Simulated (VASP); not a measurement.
# WS2 in VASP: notebook, part 2 of 2

VASP 6.6.1.

**5. Single point, PBE+D3(BJ) (layers slid over each other)**

Input file INCAR:

```
PREC = Accurate ; ENCUT = 400
EDIFF = 1E-6 ; ISMEAR = 0
SIGMA = 0.05 ; LREAL = False
LASPH = True ; NELM = 120
ALGO = Normal ; ISIF = 2
LWAVE = False ; LCHARG = True
LDIPOL = True ; IDIPOL = 3
DIPOL = 0.5 0.5 0.400 ; GGA = PE
IVDW = 12 ; LELF = True
LVHAR = True ; LVACPOTAV = True
NBANDS = 35 ; GGA_COMPAT = False
NELMDL = -8
```

Input file KPOINTS:

```
regular mesh
0
Gamma
  9 9 1
```

Input file POSCAR:

```
WS2
1.0
    3.1595986028      0.0000000000      0.0000000000
   -1.5797993014      2.7362926558      0.0000000000
    0.0000000000      0.0000000000     23.8037659620
W S
2 4
Direct
    0.0000000000      0.0000000000      0.2552512699
    1.0000000000      1.0000000000      0.5447803718
    0.3333333333      0.6666666667      0.3214568230
    0.3333333333      0.6666666667      0.1890457168
    0.6666666667      0.3333333333      0.6109859249
    0.6666666667      0.3333333333      0.4785748188
```

Potentials or basis: VASP PAW PBE potentials, release 64 (W_sv, S).

Started as:

```sh
$ cat potpaw_PBE.64/W_sv/POTCAR potpaw_PBE.64/S/POTCAR > POTCAR
$ mpirun -np 1 vasp_std > vasp.out
```

OUTCAR:

```text
PREC = Accurate
   ENCUT = 400
   EDIFF = 1E-6
   ISMEAR = 0
   LREAL = False
   LASPH = True
   NELM = 120
   ISIF = 2
   GGA = PE
   IVDW = 12
   NELMDL = -8
 IVDW          = 12

 ion  position               nearest neighbor table
   1  0.000  0.000  0.255-   3 2.41   4 2.41   3 2.41   4 2.41   3 2.41   4 2.41
   2  0.000  0.000  0.545-   6 2.41   6 2.41   6 2.41   5 2.41   5 2.41   5 2.41
   3  0.333  0.667  0.321-   1 2.41   1 2.41   1 2.41
   4  0.333  0.667  0.189-   1 2.41   1 2.41   1 2.41
   5  0.667  0.333  0.611-   2 2.41   2 2.41   2 2.41
   6  0.667  0.333  0.479-   2 2.41   2 2.41   2 2.41

  LATTYP: Found a hexagonal cell.
 ALAT       =     3.1595986028
 C/A-ratio  =     7.5337943057

  Lattice vectors:

 A1 = (   3.1595986028,   0.0000000000,   0.0000000000)
 A2 = (  -1.5797993014,   2.7362926558,   0.0000000000)
 A3 = (   0.0000000000,   0.0000000000,  23.8037659620)

Analysis of symmetry for initial positions (statically):
=====================================================================
 Subroutine PRICEL returns:
 Original cell was already a primitive cell.

 Routine SETGRP: Setting up the symmetry group for a
 hexagonal supercell.

 Subroutine GETGRP returns: Found 12 space group operations
 (whereof  6 operations were pure point group operations)
 out of a pool of 24 trial point group operations.

The static configuration has the point symmetry C_3v.
 The point group associated with its full space group is D_3d.

Analysis of symmetry for dynamics (positions and initial velocities):
=====================================================================
 Subroutine PRICEL returns:
 Original cell was already a primitive cell.

 Routine SETGRP: Setting up the symmetry group for a
 hexagonal supercell.

 Subroutine GETGRP returns: Found 12 space group operations
 (whereof  6 operations were pure point group operations)
 out of a pool of 24 trial point group operations.

The dynamic configuration has the point symmetry C_3v.
 The point group associated with its full space group is D_3d.

 Subroutine INISYM returns: Found 12 space group operations
 (whereof  6 operations are pure point group operations),
 and found     1 'primitive' translations

----------------------------------------------------------------------------------------

                                     Primitive cell

  volume of cell :     205.7975

  direct lattice vectors                    reciprocal lattice vectors
     3.159598603  0.000000000  0.000000000     0.316495899  0.182728992  0.000000000
    -1.579799301  2.736292656  0.000000000     0.000000000  0.365457985  0.000000000
     0.000000000  0.000000000 23.803765962     0.000000000  0.000000000  0.042010159

  length of vectors
     3.159598603  3.159598603 23.803765962     0.365457985  0.365457985  0.042010159

  position of ions in fractional coordinates (direct lattice)
     0.000000000  0.000000000  0.255251270
     0.000000000  0.000000000  0.544780372
     0.333333333  0.666666667  0.321456823
     0.333333333  0.666666667  0.189045717
     0.666666667  0.333333333  0.610985925
     0.666666667  0.333333333  0.478574819

  ion indices of the primitive-cell ions
   primitive index   ion index
                 1           1
                 2           2
[... 43 lines left out ...]
  0.333333  0.222222  0.000000     12.000000
  0.333333  0.333333  0.000000      2.000000
   k-points           NKPTS =     12   k-points in BZ     NKDIM =     12   number of bands    NBANDS=     35
   number of dos      NEDOS =    301   number of ions     NIONS =      6
   total plane-waves  NPLWV =  92160
   dimension x,y,z NGX =    24 NGY =   24 NGZ =  160
   dimension x,y,z NGXF=    48 NGYF=   48 NGZF=  320
   ions per type =               2   4
   NGX,Y,Z   is equivalent  to a cutoff of  12.63, 12.63, 11.17 a.u.
   NGXF,Y,Z  is equivalent  to a cutoff of  25.26, 25.26, 22.35 a.u.
 SYSTEM =  unknown system
   PREC   = accura    normal or accurate (medium, high low for compatibility)
   ISTART =      0    job   : 0-new  1-cont  2-samecut
   ICHARG =      2    charge: 1-file 2-atom 10-const
   ISPIN  =      1    spin polarized calculation?
   LNONCOLLINEAR =      F non collinear calculations
   LSORBIT =      F    spin-orbit coupling
   LASPH  =      T    aspherical Exc in radial PAW
   ENCUT  =  400.0 eV  29.40 Ry    5.42 a.u.   5.15  5.15 38.82*2*pi/ulx,y,z
   NELM   =    120;   NELMIN=  2; NELMDL= -8     # of ELM steps
   EDIFF  = 0.1E-05   stopping-criterion for ELM
   LREAL  =      F    real-space projection
   EDIFFG = 0.1E-04   stopping-criterion for IOM
   NSW    =      0    number of steps for IOM
   IBRION =     -1    ionic relax: 0-MD 1-quasi-New 2-CG
   NFREE  =      0    steps in history (QN), initial steepest desc. (CG)
   ISIF   =      2    stress and relaxation
   ISYM   =      2    0-nonsym 1-usesym 2-fastsym
   POTIM  = 0.5000    time-step for ionic-motion
   TEBEG  =    0.0;   TEEND  =   0.0 temperature during run
   PSTRESS=    0.0 pullay stress
   NELECT =      52.0000    total number of electrons
   NUPDOWN=      -1.0000    fix difference up-down
   EMIN   =  10.00;   EMAX   =-10.00  energy-range for DOS
   EFERMI =   0.00;   METHOD = LEGACY
   ISMEAR =     0;   SIGMA  =   0.05  broadening in eV -4-tet -1-fermi 0-gaus
   EFERMI_NEDOS =   21; number of points for ismear=-14 and -15
   IALGO  =     38    algorithm
   IMIX   =      4    mixing-type and parameters
     AMIX     =   0.40;   BMIX     =  1.00
     AMIX_MAG =   1.60;   BMIX_MAG =  1.00
  volume/ion in A,a.u.               =      34.30       231.47
  Fermi-wavevector in a.u.,A,eV,Ry     =   1.034974  1.955816 14.574155  1.071170
  Thomas-Fermi vector in A             =   2.169294
   LORBIT       =      0    0 simple, 1 ext, 2 COOP (PROOUT), +10 PAW based schemes
   GGA     = PE    functional components
   LHFCALC =     F    Hartree Fock is set to
   AEXX    =    0.0000 exact exchange contribution
   IVDW    =    12    specifies the selected vdW correction
   LEPSILON=     F    determine dielectric tensor
   LRPA    =     F    only Hartree local field effects (RPA)
 non-spin polarized calculation
 Gauss-broadening in eV      SIGMA  =   0.05
  energy-cutoff  :      400.00
  volume of cell :      205.80
 maximum number of plane-waves:      3765
 NGX is ok and might be reduce to    24
   NGX = 11   NGY = 11   NGZ = 77

 dipolmoment           0.000000      0.000000      0.000001 electrons x Angstroem

 number of electron      51.9999995 magnetization

 dipolmoment           0.000000      0.000000     -0.000000 electrons x Angstroem

 Free energy of the ion-electron system (eV)
  ---------------------------------------------------
  ext. energy  EPLUGINS =         0.00000000
  ---------------------------------------------------
  free energy    TOTEN  =       -47.32907908 eV

  energy without entropy =      -47.32907908  energy(sigma->0) =      -47.32907908

 E-fermi :   1.1523     XC(G=0):  -6.1972

 val. band max:        0.8923302662   @ k =   0.0000   0.0000   0.0000
 cond. band min:       2.7351104964   @ k =   0.3333   0.3333   0.0000
 fundamental gap:      1.8427802303
 Fermi energy:         1.1522791647

 k-point     1 :       0.0000    0.0000    0.0000
  band No.  band energies     occupation
      1     -73.1948      2.00000
      2     -73.1948      2.00000
      3     -37.4457      2.00000
      4     -37.4456      2.00000
      5     -37.2714      2.00000
      6     -37.2714      2.00000
[... 445 lines left out ...]
     34       6.4559      0.00000
     35       7.1199      0.00000

------------------------ aborting loop because EDIFF is reached ----------------------------------------

 Edisp (eV)   -2.06760

 E8    (eV) :    -0.8987

  FORCE on cell =-STRESS in cart. coord.  units (eV):
  Direction    XX          YY          ZZ          XY          YZ          ZX
  --------------------------------------------------------------------------------------
  -------------------------------------------------------------------------------------
  Total      -0.19050    -0.19050    -0.65295     0.00000     0.00000     0.00000
  in kB      -1.48311    -1.48311    -5.08337     0.00000     0.00000     0.00000
  external pressure =       -2.68 kB  Pullay stress =        0.00 kB

 VOLUME and BASIS-vectors are now :
 -----------------------------------------------------------------------------
  energy-cutoff  :      400.00
  volume of cell :      205.80
      direct lattice vectors                 reciprocal lattice vectors
     3.159598603  0.000000000  0.000000000     0.316495899  0.182728992  0.000000000
    -1.579799301  2.736292656  0.000000000     0.000000000  0.365457985  0.000000000
     0.000000000  0.000000000 23.803765962     0.000000000  0.000000000  0.042010159

 POSITION                                       TOTAL-FORCE (eV/Angst)
 -----------------------------------------------------------------------------------
      0.00000      0.00000      6.07594        -0.000000      0.000000      0.043502
      0.00000      0.00000     12.96782         0.000000     -0.000000     -0.043502
     -0.00000      1.82420      7.65188        -0.000000      0.000000      0.070937
     -0.00000      1.82420      4.50000         0.000000     -0.000000      0.000687
      1.57980      0.91210     14.54377        -0.000000      0.000000     -0.000687
      1.57980      0.91210     11.39188         0.000000      0.000000     -0.070937
 -----------------------------------------------------------------------------------
    total drift:                                0.000000     -0.000000     -0.000004

  FREE ENERGIE OF THE ION-ELECTRON SYSTEM (eV)
  ---------------------------------------------------
  free  energy   TOTEN  =       -49.3966797114 eV

  energy  without entropy=      -49.3966797114  energy(sigma->0) =      -49.39667971

 vacuum level on the upper side and lower side of the slab         6.467         6.467
```

Run time: 2.4 min. Hardware: 1 thread of Intel Xeon 8481C, shared host; peak memory 0.31 GiB.

What came out:

- Free energy: -49.3967 eV
- Largest force: 0.071 eV/Å
- Band gap on the k mesh: 1.84 eV (least direct gap 1.92 eV)
- Dispersion energy per atom: -0.345 eV

Forces in eV/Å, atoms in the order of the input:
```
W    0.000  0.000  0.044
W    0.000  0.000 -0.044
S    0.000  0.000  0.071
S    0.000  0.000  0.001
S    0.000  0.000 -0.001
S    0.000  0.000 -0.071
```

Levels at points of the mesh, in eV from the valence-band top:
```
           k point  band 24  band 25  band 26  band 27  band 28  band 29
(0.00, 0.00, 0.00)    -1.65    -0.36     0.00     2.85     2.85     2.86
```

Caveat: the cell differs from its parent crystal (layers slid over each other); spin-orbit coupling is left out, which moves the levels of the heavy elements.

**6. Overview**

```tsv
cell	gap on the mesh (eV)	largest force (eV/Å)
as given, atomic positions A	1.85	0.08
as given, atomic positions B	1.65	0.06
as given, atomic positions C	1.91	0.07
as given, atomic positions D	1.84	0.07
```

Alike in all rows: task single point; level PBE+D3(BJ); potentials or basis VASP PAW PBE potentials, release 64 (W_sv, S); no spin polarisation; k mesh 9 × 9 × 1; cutoff (eV) 400; smearing gaussian 0.05 eV.

Caveats: spin-orbit coupling is left out, which moves the levels of the heavy elements.

Absolute energies hang on the potentials; compare differences alone.
